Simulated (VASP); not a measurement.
# AlGa3N4 (Pm) in VASP: a series of runs

Runs on AlGa3N4. Level: r2SCAN. Tasks: single point.

Everything below comes from runs of VASP 6.6.1. Logs are shortened: lines on timing, memory, paths and dates and some standing lists are left out, and cuts for length are marked.

## Step 1: The cell of the first run

It takes space group Pm (No. 6, monoclinic). Conventional cell: a = 5.216 Å, b = 3.211 Å, c = 5.395 Å, α = 90.00°, β = 90.04°, γ = 90.00°. Al (site symmetry m) has 4 N at 1.87 to 1.92 Å within 2.5 Å. Ga (site symmetry m) has 4 N at 1.92 to 1.98 Å within 2.5 Å. Ga (site symmetry m) has 4 N at 1.91 to 1.99 Å within 2.5 Å. Within 2.6 Å of Ga (site symmetry m) lie 4 N at 1.94 to 1.98 Å. N (site symmetry m) has 1 Al at 1.87 Å and 3 Ga at 1.96 to 1.98 Å within 2.5 Å. Within 2.5 Å of N (site symmetry m) lie 2 Al at 1.92 Å and 2 Ga at 1.94 to 1.99 Å. N (site symmetry m) has 4 Ga at 1.91 to 1.98 Å within 2.5 Å. N (site symmetry m) has 3 Ga at 1.92 to 1.96 Å and 1 Al at 1.92 Å within 2.5 Å.

## Step 2: Single point, r2SCAN (strain +0.015 along x and y, -0.015 along z)

The input, POSCAR:

```
AlGa3N4
1.0
    5.2160040049      0.0000000000      0.0000169307
    0.0000000000      3.2108655209      0.0000000000
   -0.0037497943      0.0000000000      5.3948396592
Al Ga N
1 3 4
Direct
    0.0005828853      0.5000000000      0.6672982354
    0.4991712869      0.5000000000      0.3350606988
    0.4992511917      0.0000000000      0.8314570704
    0.9998609984      0.0000000000      0.1661913851
    0.1194130440      0.5000000000      0.3406010344
    0.1173310426      0.0000000000      0.8259310373
    0.6202395499      0.0000000000      0.1661937141
    0.6317500112      0.5000000000      0.6672678245
```

The input, INCAR.step1:

```
SYSTEM = AlGa3N4
PREC = Accurate ; ENCUT = 520
ISMEAR = 0 ; SIGMA = 0.05
LREAL = .FALSE. ; LASPH = .TRUE.
NELM = 80 ; NBANDS = 41
GGA = PE ; ALGO = Normal
EDIFF = 1E-4 ; LWAVE = .TRUE.
LCHARG = .FALSE.
```

The input, INCAR.step2:

```
SYSTEM = AlGa3N4
PREC = Accurate ; ENCUT = 520
EDIFF = 1E-6 ; ISMEAR = 0
SIGMA = 0.05 ; LREAL = .FALSE.
LASPH = .TRUE. ; NELM = 80
ALGO = Normal ; ISIF = 2
LWAVE = .FALSE. ; LCHARG = .TRUE.
METAGGA = R2SCAN ; LMIXTAU = .TRUE.
LELF = .TRUE. ; LVHAR = .TRUE.
NBANDS = 41 ; ISTART = 1
```

The input, KPOINTS:

```
regular mesh
0
G
  6 8 4
  0 0 0
```

Potentials or basis: VASP PAW PBE potentials, release 64 (Al, Ga_d, N).

Run with:

```
> cat potpaw_PBE.64/Al/POTCAR potpaw_PBE.64/Ga_d/POTCAR potpaw_PBE.64/N/POTCAR > POTCAR
> cp INCAR.step1 INCAR
> mpirun -np 1 vasp_std > vasp.out
> cp INCAR.step2 INCAR
> mpirun -np 1 vasp_std > vasp.out
```

OUTCAR:

```text
SYSTEM = AlGa3N4
   PREC = Accurate
   ENCUT = 520
   EDIFF = 1E-6
   ISMEAR = 0
   LREAL = .FALSE.
   LASPH = .TRUE.
   NELM = 80
   ISIF = 2
   METAGGA = R2SCAN
   ISTART = 1

 ion  position               nearest neighbor table
   1  0.001  0.500  0.667-   5 1.87   6 1.92   6 1.92   8 1.92   4 3.13   4 3.13
   2  0.499  0.500  0.335-   8 1.92   7 1.95   7 1.95   5 1.98
   3  0.499  0.000  0.831-   7 1.91   8 1.96   8 1.96   6 1.99
   4  1.000  0.000  0.166-   6 1.94   5 1.96   5 1.96   7 1.98   1 3.13   1 3.13
   5  0.119  0.500  0.341-   1 1.87   4 1.96   4 1.96   2 1.98
   6  0.117  0.000  0.826-   1 1.92   1 1.92   4 1.94   3 1.99
   7  0.620  0.000  0.166-   3 1.91   2 1.95   2 1.95   4 1.98
   8  0.632  0.500  0.667-   2 1.92   1 1.92   3 1.96   3 1.96

  LATTYP: Found a simple monoclinic cell.
 ALAT       =     5.2160040049
 B/A-ratio  =     0.6155795735
 C/A-ratio  =     1.0342862002
 COS(beta)  =    -0.0006918245

  Lattice vectors:

 A1 = (   5.2160040049,   0.0000000000,   0.0000169307)
 A2 = (   0.0000000000,   3.2108655209,   0.0000000000)
 A3 = (  -0.0037497943,   0.0000000000,   5.3948396592)

Analysis of symmetry for initial positions (statically):
=====================================================================
 Subroutine PRICEL returns:
 Original cell was already a primitive cell.

 Routine SETGRP: Setting up the symmetry group for a
 simple monoclinic supercell.

 Subroutine GETGRP returns: Found  2 space group operations
 (whereof  2 operations were pure point group operations)
 out of a pool of  4 trial point group operations.

The static configuration has the point symmetry C_1h.

Analysis of symmetry for dynamics (positions and initial velocities):
=====================================================================
 Subroutine PRICEL returns:
 Original cell was already a primitive cell.

 Routine SETGRP: Setting up the symmetry group for a
 simple monoclinic supercell.

 Subroutine GETGRP returns: Found  2 space group operations
 (whereof  2 operations were pure point group operations)
 out of a pool of  4 trial point group operations.

The dynamic configuration has the point symmetry C_1h.

 Subroutine INISYM returns: Found  2 space group operations
 (whereof  2 operations are pure point group operations),
 and found     1 'primitive' translations

----------------------------------------------------------------------------------------

                                     Primitive cell

  volume of cell :      90.3522

  direct lattice vectors                    reciprocal lattice vectors
     5.216004005  0.000000000  0.000016931     0.191717644  0.000000000  0.000133257
     0.000000000  3.210865521  0.000000000     0.000000000  0.311442505  0.000000000
    -0.003749794  0.000000000  5.394839659    -0.000000602  0.000000000  0.185362320

  length of vectors
     5.216004005  3.210865521  5.394840962     0.191717690  0.311442505  0.185362320

  position of ions in fractional coordinates (direct lattice)
     0.000582885  0.500000000  0.667298235
     0.499171287  0.500000000  0.335060699
     0.499251192  0.000000000  0.831457070
     0.999860998  0.000000000  0.166191385
     0.119413044  0.500000000  0.340601034
     0.117331043  0.000000000  0.825931037
     0.620239550  0.000000000  0.166193714
     0.631750011  0.500000000  0.667267825

  ion indices of the primitive-cell ions
   primitive index   ion index
                 1           1
                 2           2
                 3           3
                 4           4
                 5           5
                 6           6
                 7           7
                 8           8

----------------------------------------------------------------------------------------

 KPOINTS: regular mesh

Automatic generation of k-mesh.
 Grid dimensions read from file:
 generate k-points for:    6    8    4

 Generating k-lattice:

  Cartesian coordinates                     Fractional coordinates (reciprocal lattice)
     0.031952941  0.000000000  0.000022210     0.166666667  0.000000000 -0.000000000
     0.000000000  0.038930313  0.000000000     0.000000000  0.125000000  0.000000000
    -0.000000150  0.000000000  0.046340580     0.000000000  0.000000000  0.250000000

  Length of vectors
     0.031952948  0.038930313  0.046340580

  Shift w.r.t. Gamma in fractional coordinates (k-lattice)
     0.000000000  0.000000000  0.000000000

 Subroutine IBZKPT returns following result:
 ===========================================

 Found     70 irreducible k-points:

 Following reciprocal coordinates:
            Coordinates               Weight
  0.000000  0.000000  0.000000      1.000000
  0.166667  0.000000 -0.000000      2.000000
  0.333333  0.000000  0.000000      2.000000
  0.500000  0.000000  0.000000      1.000000
  0.000000  0.125000  0.000000      2.000000
  0.166667  0.125000 -0.000000      4.000000
[... 16 lines left out ...]
  0.333333  0.000000  0.250000      2.000000
  0.500000  0.000000  0.250000      2.000000
 [... further k-points ...]
   k-points           NKPTS =     70   k-points in BZ     NKDIM =     70   number of bands    NBANDS=     41
   number of dos      NEDOS =    301   number of ions     NIONS =      8
   total plane-waves  NPLWV =  38400
   dimension x,y,z NGX =    40 NGY =   24 NGZ =   40
   dimension x,y,z NGXF=    80 NGYF=   48 NGZF=   80
   ions per type =               1   3   4
   NGX,Y,Z   is equivalent  to a cutoff of  12.75, 12.43, 12.33 a.u.
   NGXF,Y,Z  is equivalent  to a cutoff of  25.50, 24.85, 24.65 a.u.
 SYSTEM =  AlGa3N4
   PREC   = accura    normal or accurate (medium, high low for compatibility)
   ISTART =      1    job   : 0-new  1-cont  2-samecut
   ICHARG =      0    charge: 1-file 2-atom 10-const
   ISPIN  =      1    spin polarized calculation?
   LNONCOLLINEAR =      F non collinear calculations
   LSORBIT =      F    spin-orbit coupling
   LASPH  =      T    aspherical Exc in radial PAW
   ENCUT  =  520.0 eV  38.22 Ry    6.18 a.u.   9.70  5.97 10.03*2*pi/ulx,y,z
   NELM   =     80;   NELMIN=  2; NELMDL=  0     # of ELM steps
   EDIFF  = 0.1E-05   stopping-criterion for ELM
   LREAL  =      F    real-space projection
   EDIFFG = 0.1E-04   stopping-criterion for IOM
   NSW    =      0    number of steps for IOM
   IBRION =     -1    ionic relax: 0-MD 1-quasi-New 2-CG
   NFREE  =      0    steps in history (QN), initial steepest desc. (CG)
   ISIF   =      2    stress and relaxation
   ISYM   =      2    0-nonsym 1-usesym 2-fastsym
   POTIM  = 0.5000    time-step for ionic-motion
   TEBEG  =    0.0;   TEEND  =   0.0 temperature during run
   PSTRESS=    0.0 pullay stress
   NELECT =      62.0000    total number of electrons
   NUPDOWN=      -1.0000    fix difference up-down
   EMIN   =  10.00;   EMAX   =-10.00  energy-range for DOS
   EFERMI =   0.00;   METHOD = LEGACY
   ISMEAR =     0;   SIGMA  =   0.05  broadening in eV -4-tet -1-fermi 0-gaus
   EFERMI_NEDOS =   21; number of points for ismear=-14 and -15
   IALGO  =     38    algorithm
   IMIX   =      4    mixing-type and parameters
     AMIX     =   0.40;   BMIX     =  1.00
     AMIX_MAG =   1.60;   BMIX_MAG =  1.00
  volume/ion in A,a.u.               =      11.29        76.22
  Fermi-wavevector in a.u.,A,eV,Ry     =   1.443973  2.728714 28.368954  2.085059
  Thomas-Fermi vector in A             =   2.562321
   LORBIT       =      0    0 simple, 1 ext, 2 COOP (PROOUT), +10 PAW based schemes
   METAGGA = R2SCAN    functional components
   LHFCALC =     F    Hartree Fock is set to
   AEXX    =    0.0000 exact exchange contribution
   IVDW    =     0    specifies the selected vdW correction
   LEPSILON=     F    determine dielectric tensor
   LRPA    =     F    only Hartree local field effects (RPA)
 non-spin polarized calculation
 Gauss-broadening in eV      SIGMA  =   0.05
  energy-cutoff  :      520.00
  volume of cell :       90.35
 maximum number of plane-waves:      2458
   NGX = 19   NGY = 11   NGZ = 21

 number of electron      61.9999993 magnetization

 Free energy of the ion-electron system (eV)
  ---------------------------------------------------
  ext. energy  EPLUGINS =         0.00000000
  ---------------------------------------------------
  free energy    TOTEN  =       -84.86542538 eV

  energy without entropy =      -84.86542538  energy(sigma->0) =      -84.86542538

 E-fermi :   5.4686     XC(G=0): -12.2921

 val. band max:        5.2030680094   @ k =   0.0000   0.0000   0.0000
 cond. band min:       7.8979655473   @ k =   0.0000   0.0000   0.0000
 fundamental gap:      2.6948975379
 Fermi energy:         5.4685560295

 k-point     1 :       0.0000    0.0000    0.0000
  band No.  band energies     occupation
      1     -11.3647      2.00000
      2     -10.3929      2.00000
      3     -10.1833      2.00000
      4      -9.9052      2.00000
      5      -8.4979      2.00000
      6      -8.4842      2.00000
[... 33 lines left out ...]
     40      16.1033      0.00000
     41      16.1728      0.00000

 k-point     2 :       0.1667    0.0000   -0.0000
  band No.  band energies     occupation
      1     -11.2844      2.00000
      2     -10.4054      2.00000
      3     -10.1996      2.00000
      4      -9.9046      2.00000
      5      -8.4968      2.00000
      6      -8.4800      2.00000
[... 33 lines left out ...]
     40      16.0716      0.00000
     41      16.2675      0.00000

 k-point     3 :       0.3333    0.0000    0.0000
  band No.  band energies     occupation
      1     -11.0693      2.00000
      2     -10.5010      2.00000
      3     -10.2194      2.00000
      4      -9.8993      2.00000
      5      -8.4943      2.00000
      6      -8.4807      2.00000
[... 33 lines left out ...]
     40      15.9655      0.00000
     41      16.0494      0.00000

 k-point     4 :       0.5000    0.0000    0.0000
  band No.  band energies     occupation
      1     -10.8623      2.00000
      2     -10.6597      2.00000
      3     -10.2198      2.00000
      4      -9.8948      2.00000
      5      -8.4930      2.00000
      6      -8.4825      2.00000
[... 825 lines left out ...]
     40      16.1679      0.00000
     41      16.2214      0.00000

 k-point    23 :       0.3333    0.0000    0.2500
  band No.  band energies     occupation
      1     -10.9303      2.00000
      2     -10.4459      2.00000
      3     -10.2672      2.00000
      4      -9.9618      2.00000
      5      -8.4669      2.00000
      6      -8.4662      2.00000
[... 33 lines left out ...]
     40      16.0984      0.00000
     41      16.2611      0.00000

 k-point    24 :       0.5000    0.0000    0.2500
  band No.  band energies     occupation
      1     -10.7544      2.00000
      2     -10.5508      2.00000
      3     -10.2700      2.00000
      4      -9.9657      2.00000
      5      -8.4642      2.00000
      6      -8.4621      2.00000
[... 33 lines left out ...]
     40      15.9687      0.00000
     41      16.3064      0.00000

 [... further k-points ...]

------------------------ aborting loop because EDIFF is reached ----------------------------------------

  FORCE on cell =-STRESS in cart. coord.  units (eV):
  Direction    XX          YY          ZZ          XY          YZ          ZX
  --------------------------------------------------------------------------------------
  -------------------------------------------------------------------------------------
  Total       -3.3281886     -2.7917570      2.8078449      0.0000000      0.0000000      0.0306295
  in kB      -59.0173808    -49.5050641     49.7903440      0.0000000      0.0000000      0.5431408
  external PRESSURE =     -19.5773670 kB  Pullay stress =       0.0000000 kB

 VOLUME and BASIS-vectors are now :
 -----------------------------------------------------------------------------
  energy-cutoff  :      520.00
  volume of cell :       90.35
      direct lattice vectors                 reciprocal lattice vectors
     5.216004005  0.000000000  0.000016931     0.191717644  0.000000000  0.000133257
     0.000000000  3.210865521  0.000000000     0.000000000  0.311442505  0.000000000
    -0.003749794  0.000000000  5.394839659    -0.000000602  0.000000000  0.185362320

 POSITION                                       TOTAL-FORCE (eV/Angst)
 -----------------------------------------------------------------------------------
      0.00054      1.60543      3.59997        -0.159231      0.000000      0.240863
      2.60242      1.60543      1.80761        -0.169176      0.000000     -0.267394
      2.60098      0.00000      4.48559        -0.148524      0.000000     -0.273883
      5.21466      0.00000      0.89659        -0.154407      0.000000      0.259981
      0.62158      1.60543      1.83749         0.148184      0.000000     -0.236762
      0.60890      0.00000      4.45577         0.078014      0.000000     -0.355250
      3.23455      0.00000      0.89660         0.151161      0.000000      0.331573
      3.29271      1.60543      3.59981         0.253979      0.000000      0.300872
 -----------------------------------------------------------------------------------
    total drift:                               -0.080775      0.000000      0.001464

  FREE ENERGIE OF THE ION-ELECTRON SYSTEM (eV)
  ---------------------------------------------------
  free  energy   TOTEN  =       -84.8654253823 eV

  energy  without entropy=      -84.8654253823  energy(sigma->0) =      -84.86542538
```

It took 7.5 min on 1 thread of AMD EPYC 9R45 (Zen 5), shared host; peak memory 0.31 GiB.

What came out:

```yaml
Free_energy: -84.8654 eV
Pressure: -2.0 GPa
Largest_force: 0.394 eV/Å
Band_gap_on_the_k_mesh: 2.69 eV
```

Forces on the atoms (eV/Å):
```
Al  -0.159  0.000  0.241
Ga  -0.169  0.000 -0.267
Ga  -0.149  0.000 -0.274
Ga  -0.154  0.000  0.260
N    0.148  0.000 -0.237
N    0.078  0.000 -0.355
N    0.151  0.000  0.332
N    0.254  0.000  0.301
```

Caveat: the cell differs from its parent crystal (strain +0.015 along x and y, -0.015 along z); the stress differs along the axes, from -6 to 5 GPa; the PAW data sets were made with another functional, which shifts forces and pressure a little.

## Step 3: Single point, r2SCAN (strain +0.030 along x and y, -0.030 along z)

POSCAR, as its differences from that of step 2:

```diff
@@ -2,5 +2,5 @@
 1.0
-    5.2160040049      0.0000000000      0.0000169307
-    0.0000000000      3.2108655209      0.0000000000
-   -0.0037497943      0.0000000000      5.3948396592
+    5.2930878080      0.0000000000      0.0000166728
+    0.0000000000      3.2583167355      0.0000000000
+   -0.0038052100      0.0000000000      5.3126847406
 Al Ga N
```

The input, INCAR.step1:

```
SYSTEM = AlGa3N4
PREC = Accurate
ENCUT = 520
ISMEAR = 0
SIGMA = 0.05
LREAL = .FALSE.
LASPH = .TRUE.
NELM = 60
NBANDS = 41
GGA = PE
ALGO = Normal
EDIFF = 1E-4
LWAVE = .TRUE.
LCHARG = .FALSE.
```

The input, INCAR.step2:

```
SYSTEM = AlGa3N4
PREC = Accurate
ENCUT = 520
EDIFF = 1E-6
ISMEAR = 0
SIGMA = 0.05
LREAL = .FALSE.
LASPH = .TRUE.
NELM = 60
ALGO = Normal
ISIF = 2
LWAVE = .FALSE.
LCHARG = .FALSE.
METAGGA = R2SCAN
LMIXTAU = .TRUE.
NBANDS = 41
ISTART = 1
```

The input, KPOINTS:

```
Automatic mesh
0
G
  6 8 4
  0 0 0
```

Potentials or basis: VASP PAW PBE potentials, release 64 (Al, Ga_d, N).

Run with:

```
> cat potpaw_PBE.64/Al/POTCAR potpaw_PBE.64/Ga_d/POTCAR potpaw_PBE.64/N/POTCAR > POTCAR
> cp INCAR.step1 INCAR
> mpirun -np 1 vasp_std > vasp.out
> cp INCAR.step2 INCAR
> mpirun -np 1 vasp_std > vasp.out
```

Run time: 8.5 min. Hardware: 1 thread of AMD EPYC 9R45 (Zen 5), shared host; peak memory 0.31 GiB.

It converged, with:

```yaml
Free_energy: -84.6672 eV
Pressure: -4.0 GPa
Largest_force: 0.734 eV/Å
Band_gap_on_the_k_mesh: 2.46 eV
```

Forces on the atoms (eV/Å):
```
Al  -0.299  0.000  0.506
Ga  -0.299  0.000 -0.536
Ga  -0.269  0.000 -0.563
Ga  -0.271  0.000  0.524
N    0.292  0.000 -0.565
N    0.174  0.000 -0.654
N    0.276  0.000  0.680
N    0.395  0.000  0.608
```

Stress tensor (GPa, compression positive):
```
-11.68   0.00   0.10
  0.00  -9.86   0.00
  0.10   0.00   9.53
```

Levels at points of the mesh, in eV from the valence-band top:
```
           k point  band 27  band 28  band 29  band 30  band 31  band 32  band 33  band 34  band 35  band 36
(0.00, 0.00, 0.00)    -1.07    -0.92    -0.29    -0.20     0.00     2.46     4.96     5.28     5.79     6.72
(0.50, 0.00, 0.00)    -1.80    -0.85    -0.66    -0.50    -0.27     4.51     4.61     4.83     5.37     7.85
(0.00, 0.50, 0.00)    -3.52    -2.25    -2.24    -1.87    -1.78     5.92     5.95     7.04     7.35     8.63
(0.50, 0.50, 0.00)    -3.27    -1.94    -1.70    -1.68    -1.65     5.92     6.15     6.24     6.65     8.27
(0.00, 0.00, 0.50)    -2.07    -0.94    -0.91    -0.68    -0.64     4.62     4.77     6.23     6.69     7.99
(0.50, 0.00, 0.50)    -1.97    -1.89    -1.46    -1.43    -1.39     5.45     5.50     5.61     6.09     7.97
(0.00, 0.50, 0.50)    -2.40    -2.16    -2.14    -0.98    -0.84     5.76     5.87     6.10     6.20     6.30
(0.50, 0.50, 0.50)    -1.92    -1.82    -1.64    -1.64    -1.61     4.75     4.78     4.87     5.30     7.70
```

Caveat: the cell differs from its parent crystal (strain +0.030 along x and y, -0.030 along z); the stress differs along the axes, from -12 to 10 GPa; the PAW data sets were made with another functional, which shifts forces and pressure a little.
